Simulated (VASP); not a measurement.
# Cr (Im-3m) in VASP: a series of runs

Cr is run at these levels: PBE; tasks: relaxation of cell and atoms, single point.

All numbers are computed with VASP 6.6.1; they aren't measurements. Logs are shortened: lines on timing, memory, paths and dates and some standing lists are left out, and cuts for length are marked.

**1. The cell of the first run**

It takes space group Im-3m (No. 229, cubic). The conventional cell has a = 2.848 Å, b = 2.848 Å, c = 2.848 Å, α = 90.00°, β = 90.00°, γ = 90.00°. Within 3.3 Å of Cr (site symmetry m-3m) lie 14 Cr at 2.47 to 2.85 Å.

**2. Relaxation of cell and atoms, PBE**

INCAR reads:

```
  PREC = Accurate
  ENCUT = 600
  EDIFF = 1E-7
  ISMEAR = -1
  SIGMA = 0.15
  LREAL = F
  LASPH = T
  NELM = 100
  ALGO = Normal
  ISIF = 3
  LWAVE = F
  LCHARG = F
  GGA = PE
  IBRION = 2
  NSW = 80
  EDIFFG = -0.001
```

KPOINTS reads:

```
regular mesh
0
Gamma
  20 20 20
```

POSCAR reads:

```
Cr
1.0
   -1.4239150034      1.4239150034      1.4239150034
    1.4239150034     -1.4239150034      1.4239150034
    1.4239150034      1.4239150034     -1.4239150034
Cr
1
Direct
    0.0000000000      0.0000000000      0.0000000000
```

Potentials or basis: VASP PAW PBE potentials, release 64 (Cr_pv).

Launch:

```
$ cat potpaw_PBE.64/Cr_pv/POTCAR > POTCAR
$ mpirun -np 1 vasp_std > vasp.out
```

OUTCAR:

```text
PREC = Accurate
   ENCUT = 600
   EDIFF = 1E-7
   ISMEAR = -1
   LREAL = F
   LASPH = T
   NELM = 100
   ISIF = 3
   GGA = PE
   IBRION = 2
   NSW = 80
   EDIFFG = -0.001

 ion  position               nearest neighbor table
   1  0.000  0.000  0.000-

  LATTYP: Found a body centered cubic cell.
 ALAT       =     2.8478300068

  Lattice vectors:

 A1 = (  -1.4239150034,   1.4239150034,   1.4239150034)
 A2 = (   1.4239150034,  -1.4239150034,   1.4239150034)
 A3 = (   1.4239150034,   1.4239150034,  -1.4239150034)

Analysis of symmetry for initial positions (statically):
=====================================================================
 Subroutine PRICEL returns:
 Original cell was already a primitive cell.

 Routine SETGRP: Setting up the symmetry group for a
 body centered cubic supercell.

 Subroutine GETGRP returns: Found 48 space group operations
 (whereof 48 operations were pure point group operations)
 out of a pool of 48 trial point group operations.

The static configuration has the point symmetry O_h .

Analysis of symmetry for dynamics (positions and initial velocities):
=====================================================================
 Subroutine PRICEL returns:
 Original cell was already a primitive cell.

 Routine SETGRP: Setting up the symmetry group for a
 body centered cubic supercell.

 Subroutine GETGRP returns: Found 48 space group operations
 (whereof 48 operations were pure point group operations)
 out of a pool of 48 trial point group operations.

The dynamic configuration has the point symmetry O_h .

 Subroutine INISYM returns: Found 48 space group operations
 (whereof 48 operations are pure point group operations),
 and found     1 'primitive' translations

----------------------------------------------------------------------------------------

                                     Primitive cell

  volume of cell :      11.5481

  direct lattice vectors                    reciprocal lattice vectors
    -1.423915003  1.423915003  1.423915003     0.000000000  0.351144555  0.351144555
     1.423915003 -1.423915003  1.423915003     0.351144555  0.000000000  0.351144555
     1.423915003  1.423915003 -1.423915003     0.351144555  0.351144555  0.000000000

  length of vectors
     2.466293132  2.466293132  2.466293132     0.496593392  0.496593392  0.496593392

  position of ions in fractional coordinates (direct lattice)
     0.000000000  0.000000000  0.000000000

  ion indices of the primitive-cell ions
   primitive index   ion index
                 1           1

----------------------------------------------------------------------------------------

 KPOINTS: regular mesh

Automatic generation of k-mesh.
 Grid dimensions read from file:
 generate k-points for:   20   20   20

 Generating k-lattice:

  Cartesian coordinates                     Fractional coordinates (reciprocal lattice)
     0.000000000  0.017557228  0.017557228     0.050000000  0.000000000  0.000000000
     0.017557228  0.000000000  0.017557228     0.000000000  0.050000000  0.000000000
     0.017557228  0.017557228  0.000000000     0.000000000  0.000000000  0.050000000

  Length of vectors
     0.024829670  0.024829670  0.024829670

  Shift w.r.t. Gamma in fractional coordinates (k-lattice)
     0.000000000  0.000000000  0.000000000

 Subroutine IBZKPT returns following result:
 ===========================================

 Found    256 irreducible k-points:

 Following reciprocal coordinates:
            Coordinates               Weight
  0.000000  0.000000  0.000000      1.000000
  0.050000  0.000000  0.000000     12.000000
  0.100000  0.000000  0.000000     12.000000
  0.150000  0.000000  0.000000     12.000000
  0.200000  0.000000  0.000000     12.000000
  0.250000  0.000000  0.000000     12.000000
[... 16 lines left out ...]
  0.200000  0.100000  0.000000     48.000000
  0.250000  0.100000  0.000000     48.000000
 [... further k-points ...]
   k-points           NKPTS =    256   k-points in BZ     NKDIM =    256   number of bands    NBANDS=     10
   number of dos      NEDOS =    301   number of ions     NIONS =      1
   total plane-waves  NPLWV =   8000
   dimension x,y,z NGX =    20 NGY =   20 NGZ =   20
   dimension x,y,z NGXF=    40 NGYF=   40 NGZF=   40
   ions per type =               1
   NGX,Y,Z   is equivalent  to a cutoff of  13.48, 13.48, 13.48 a.u.
   NGXF,Y,Z  is equivalent  to a cutoff of  26.96, 26.96, 26.96 a.u.
 SYSTEM =  unknown system
   PREC   = accura    normal or accurate (medium, high low for compatibility)
   ISTART =      0    job   : 0-new  1-cont  2-samecut
   ICHARG =      2    charge: 1-file 2-atom 10-const
   ISPIN  =      1    spin polarized calculation?
   LNONCOLLINEAR =      F non collinear calculations
   LSORBIT =      F    spin-orbit coupling
   LASPH  =      T    aspherical Exc in radial PAW
   ENCUT  =  600.0 eV  44.10 Ry    6.64 a.u.   4.93  4.93  4.93*2*pi/ulx,y,z
   NELM   =    100;   NELMIN=  2; NELMDL= -5     # of ELM steps
   EDIFF  = 0.1E-06   stopping-criterion for ELM
   LREAL  =      F    real-space projection
   EDIFFG = -.1E-02   stopping-criterion for IOM
   NSW    =     80    number of steps for IOM
   IBRION =      2    ionic relax: 0-MD 1-quasi-New 2-CG
   NFREE  =      1    steps in history (QN), initial steepest desc. (CG)
   ISIF   =      3    stress and relaxation
   ISYM   =      2    0-nonsym 1-usesym 2-fastsym
   POTIM  = 0.5000    time-step for ionic-motion
   TEBEG  =    0.0;   TEEND  =   0.0 temperature during run
   PSTRESS=    0.0 pullay stress
   NELECT =      12.0000    total number of electrons
   NUPDOWN=      -1.0000    fix difference up-down
   EMIN   =  10.00;   EMAX   =-10.00  energy-range for DOS
   EFERMI =   0.00;   METHOD = LEGACY
   ISMEAR =    -1;   SIGMA  =   0.15  broadening in eV -4-tet -1-fermi 0-gaus
   EFERMI_NEDOS =   21; number of points for ismear=-14 and -15
   IALGO  =     38    algorithm
   IMIX   =      4    mixing-type and parameters
     AMIX     =   0.40;   BMIX     =  1.00
     AMIX_MAG =   1.60;   BMIX_MAG =  1.00
  volume/ion in A,a.u.               =      11.55        77.93
  Fermi-wavevector in a.u.,A,eV,Ry     =   1.658178  3.133502 37.409963  2.749555
  Thomas-Fermi vector in A             =   2.745804
   LORBIT       =      0    0 simple, 1 ext, 2 COOP (PROOUT), +10 PAW based schemes
   GGA     = PE    functional components
   LHFCALC =     F    Hartree Fock is set to
   AEXX    =    0.0000 exact exchange contribution
   IVDW    =     0    specifies the selected vdW correction
   LEPSILON=     F    determine dielectric tensor
   LRPA    =     F    only Hartree local field effects (RPA)
 conjugate gradient relaxation of ions
 non-spin polarized calculation
  energy-cutoff  :      600.00
  volume of cell :       11.55
 maximum number of plane-waves:       402
   NGX =  9   NGY =  9   NGZ =  9

--------------------------------------- Ionic step        1  -------------------------------------------

 number of electron      11.9999995 magnetization

 Free energy of the ion-electron system (eV)
  ---------------------------------------------------
  ext. energy  EPLUGINS =         0.00000000
  ---------------------------------------------------
  free energy    TOTEN  =        -9.54347972 eV

  energy without entropy =       -9.48547381  energy(sigma->0) =       -9.51447677

------------------------ aborting loop because EDIFF is reached ----------------------------------------

  FORCE on cell =-STRESS in cart. coord.  units (eV):
  Direction    XX          YY          ZZ          XY          YZ          ZX
  --------------------------------------------------------------------------------------
  -------------------------------------------------------------------------------------
  Total       -0.0085127     -0.0085127     -0.0085127      0.0000000      0.0000000      0.0000000
  in kB       -1.1810500     -1.1810500     -1.1810500      0.0000000      0.0000000      0.0000000
  external PRESSURE =      -1.1810500 kB  Pullay stress =       0.0000000 kB

 VOLUME and BASIS-vectors are now :
 -----------------------------------------------------------------------------
  energy-cutoff  :      600.00
  volume of cell :       11.55
      direct lattice vectors                 reciprocal lattice vectors
    -1.423915003  1.423915003  1.423915003     0.000000000  0.351144555  0.351144555
     1.423915003 -1.423915003  1.423915003     0.351144555  0.000000000  0.351144555
     1.423915003  1.423915003 -1.423915003     0.351144555  0.351144555  0.000000000
[... 246 lines left out ...]
 POSITION                                       TOTAL-FORCE (eV/Angst)
 -----------------------------------------------------------------------------------
      0.00000     -0.00000      0.00000        -0.000000     -0.000000      0.000000
 -----------------------------------------------------------------------------------
    total drift:                                0.000000     -0.000000     -0.000000

  FREE ENERGIE OF THE ION-ELECTRON SYSTEM (eV)
  ---------------------------------------------------
  free  energy   TOTEN  =        -9.5434819218 eV

  energy  without entropy=       -9.4855119994  energy(sigma->0) =       -9.51449696

--------------------------------------- Ionic step        9  -------------------------------------------

 number of electron      11.9999995 magnetization

 Free energy of the ion-electron system (eV)
  ---------------------------------------------------
  ext. energy  EPLUGINS =         0.00000000
  ---------------------------------------------------
  free energy    TOTEN  =        -9.54348192 eV

  energy without entropy =       -9.48551159  energy(sigma->0) =       -9.51449675

 E-fermi :  10.9620     XC(G=0): -13.6767

 val. band max:       10.9611490205   @ k =  -0.2500   0.3500   0.1500
 cond. band min:      10.9622646180   @ k =  -0.1500   0.2000   0.1000
 fundamental gap:      0.0011155975
 Fermi energy:        10.9620330928

 k-point     1 :       0.0000    0.0000    0.0000
  band No.  band energies     occupation
      1     -31.7302      2.00000
      2     -31.7302      2.00000
      3     -31.7302      2.00000
      4       3.1235      2.00000
      5      10.0797      1.99444
      6      10.0797      1.99444
      7      10.0797      1.99444
      8      12.1361      0.00080
      9      12.1361      0.00080
     10      18.1079      0.00000

 k-point     2 :       0.0500    0.0000    0.0000
  band No.  band energies     occupation
      1     -31.7537      2.00000
      2     -31.7374      2.00000
      3     -31.7303      2.00000
      4       3.2339      2.00000
      5      10.0368      1.99582
      6      10.0731      1.99468
      7      10.1543      1.99087
      8      12.0871      0.00110
      9      12.1391      0.00078
     10      18.1079      0.00000
[... 274 lines left out ...]
 k-point    24 :       0.2500    0.1000    0.0000
  band No.  band energies     occupation
      1     -32.3499      2.00000
      2     -31.9301      2.00000
      3     -31.7650      2.00000
      4       6.3163      2.00000
      5       9.0295      1.99999
      6       9.5490      1.99984
      7      11.7596      0.00976
      8      12.4151      0.00012
      9      12.7508      0.00001
     10      18.1068      0.00000

 [... further k-points ...]
[... 5 lines left out ...]
  --------------------------------------------------------------------------------------
  -------------------------------------------------------------------------------------
  Total        0.0006607      0.0006607      0.0006607      0.0000000      0.0000000      0.0000000
  in kB        0.0917033      0.0917033      0.0917033      0.0000000      0.0000000      0.0000000
  external PRESSURE =       0.0917033 kB  Pullay stress =       0.0000000 kB

 VOLUME and BASIS-vectors are now :
 -----------------------------------------------------------------------------
  energy-cutoff  :      600.00
  volume of cell :       11.54
      direct lattice vectors                 reciprocal lattice vectors
    -1.423689150  1.423689150  1.423689150     0.000000000  0.351200260  0.351200260
     1.423689150 -1.423689150  1.423689150     0.351200260  0.000000000  0.351200260
     1.423689150  1.423689150 -1.423689150     0.351200260  0.351200260  0.000000000

 POSITION                                       TOTAL-FORCE (eV/Angst)
 -----------------------------------------------------------------------------------
      1.42369      1.42369     -1.42369         0.000000      0.000000      0.000000
 -----------------------------------------------------------------------------------
    total drift:                                0.000000     -0.000000      0.000000

  FREE ENERGIE OF THE ION-ELECTRON SYSTEM (eV)
  ---------------------------------------------------
  free  energy   TOTEN  =        -9.5434819181 eV

  energy  without entropy=       -9.4855115856  energy(sigma->0) =       -9.51449675

 reached required accuracy - stopping structural energy minimisation
```

It took 3.6 min on 1 thread of AMD EPYC 7R13, shared host; peak memory 0.13 GiB.

Results:

* Free energy: -9.5435 eV
* Relaxed volume: 11.54 Å³/atom
* Relaxed cell: a = 2.466 Å, b = 2.466 Å, c = 2.466 Å, α = 109.47°, β = 109.47°, γ = 109.47°
* Space group after relaxing (to 0.05 Å): Im-3m (No. 229)
* Energy gained by relaxing: 0.0 meV/atom
* Ionic steps: 9
* Pressure after relaxing: 0.0 GPa
* Band gap on the k mesh: zero (band 6 reaches 13.44 eV, above the bottom of band 7 at 10.08 eV)

Final structure:
```
Cr
1.0
    -1.42369    1.42369    1.42369
     1.42369   -1.42369    1.42369
     1.42369    1.42369   -1.42369
Cr
1
Direct
  0.00000 0.00000 0.00000
```

Caveat: the run has no spin polarisation. Spin polarisation is off, so any magnetic state and its effect on volume and gap are missing.

**3. Single point, PBE**

INCAR reads:

```
SYSTEM = Cr
ALGO     = Normal         ! electronic algorithm
EDIFF    = 1E-6           ! SCF threshold, eV
ENCUT    = 520            ! plane-wave cutoff, eV
GGA      = PE             ! functional
ISIF     = 2              ! what is computed and relaxed
ISMEAR   = 0              ! smearing method
LASPH    = .True.         ! aspherical terms in the spheres
LCHARG   = .True.         ! write CHGCAR
LELF     = .True.         ! ELF
LREAL    = .False.        ! projectors in reciprocal space
LVHAR    = .True.       
LWAVE    = .False.        ! write WAVECAR
NBANDS   = 12             ! bands
NELM     = 100            ! most SCF steps
PREC     = Accurate       ! precision mode
SIGMA    = 0.1            ! smearing width, eV
```

KPOINTS reads:

```
k-points
0
Gamma
  20 20 20
  0 0 0
```

POSCAR is that of step 2.

Potentials or basis: VASP PAW PBE potentials, release 64 (Cr_pv).

Launch:

```
$ cat potpaw_PBE.64/Cr_pv/POTCAR > POTCAR
$ mpirun -np 1 vasp_std > vasp.out
```

It took 9.4 s on 1 thread of Intel Xeon 6975P-C (Granite Rapids), shared host; peak memory 0.14 GiB.

Results (log left out):

```yaml
Free_energy: -9.5187 eV
Pressure: -1.1 GPa
Band_gap_on_the_k_mesh: zero (band 6 reaches 13.42 eV, above the bottom of band 7 at 10.06 eV)
```

Levels at points of the mesh, in eV from the Fermi level:
```csv
k point,band 3,band 4,band 5,band 6,band 7,band 8,band 9,band 10
"(0.00, 0.00, 0.00)",-42.74,-7.88,-0.93,-0.93,-0.93,1.12,1.12,7.09
"(0.50, 0.00, 0.00)",-42.75,-4.45,-2.48,1.10,1.12,1.46,2.82,7.08
"(0.50, 0.50, 0.50)",-43.37,-4.33,-4.33,2.43,2.43,2.43,7.08,10.59
```

Caveat: the run has no spin polarisation.

**4. Single point, PBE (volume scaled by 0.88)**

INCAR reads:

```
PREC     = Accurate       # precision mode
ENCUT    = 520            # plane-wave cutoff, eV
EDIFF    = 1E-7           # SCF threshold, eV
ISMEAR   = 0              # smearing method
SIGMA    = 0.1            # smearing width, eV
LREAL    = F              # projectors in reciprocal space
LASPH    = T              # aspherical terms in the spheres
NELM     = 80             # most SCF steps
ALGO     = Fast           # electronic algorithm
ISIF     = 2              # what is computed and relaxed
LWAVE    = F              # write WAVECAR
LCHARG   = F              # write CHGCAR
GGA      = PE             # functional
NBANDS   = 12             # bands
```

KPOINTS reads:

```
Automatic mesh
0
Gamma
  20 20 20
```

POSCAR reads:

```
Cr
1.0
   -1.3645149251      1.3645149251      1.3645149251
    1.3645149251     -1.3645149251      1.3645149251
    1.3645149251      1.3645149251     -1.3645149251
Cr
1
Direct
    0.0000000000      0.0000000000      0.0000000000
```

Launch:

```
$ cat potpaw_PBE.64/Cr_pv/POTCAR > POTCAR
$ mpirun -np 1 vasp_std > vasp.out
```

Wall time 19 s (1 thread of Intel Xeon 6975P-C, shared host); peak memory 0.14 GiB.

The run converged. Its results:

* Free energy: -9.3552 eV
* Pressure: 42.8 GPa
* Band gap on the k mesh: zero (band 6 reaches 15.83 eV, above the bottom of band 7 at 11.82 eV)

Levels at points of the mesh, in eV from the Fermi level:
```tsv
k point	band 4	band 5	band 6	band 7	band 8	band 9
(0.00, 0.00, 0.00)	-8.31	-1.12	-1.12	-1.12	1.30	1.30
(0.50, 0.00, 0.00)	-5.14	-2.97	1.34	1.49	1.73	3.37
(0.50, 0.50, 0.50)	-5.21	-5.21	2.89	2.89	2.89	7.17
```

Caveat: the cell differs from its parent crystal (volume scaled by 0.88); the run has no spin polarisation. Spin polarisation is off, so any magnetic state and its effect on volume and gap are missing.

**5. Summary**

```tsv
task	cell	cutoff (eV)	smearing	gap on the mesh (eV)	pressure (GPa)
relaxation of cell and atoms	relaxed from a = 2.466 Å, angles 109.5°, 1 atom	600	fermi-dirac 0.15 eV	none	0.0
single point	a = 2.466 Å, angles 109.5°, 1 atom	520	gaussian 0.1 eV	none	-1.1
single point	a = 2.363 Å, angles 109.5°, 1 atom	520	gaussian 0.1 eV	none	42.8
```

Alike in all rows: level PBE; potentials or basis VASP PAW PBE potentials, release 64 (Cr_pv); no spin polarisation; k mesh 20 × 20 × 20.

Caveats: the run has no spin polarisation.

Total energies depend on the potentials used, so only differences within one code and one set of settings carry meaning.
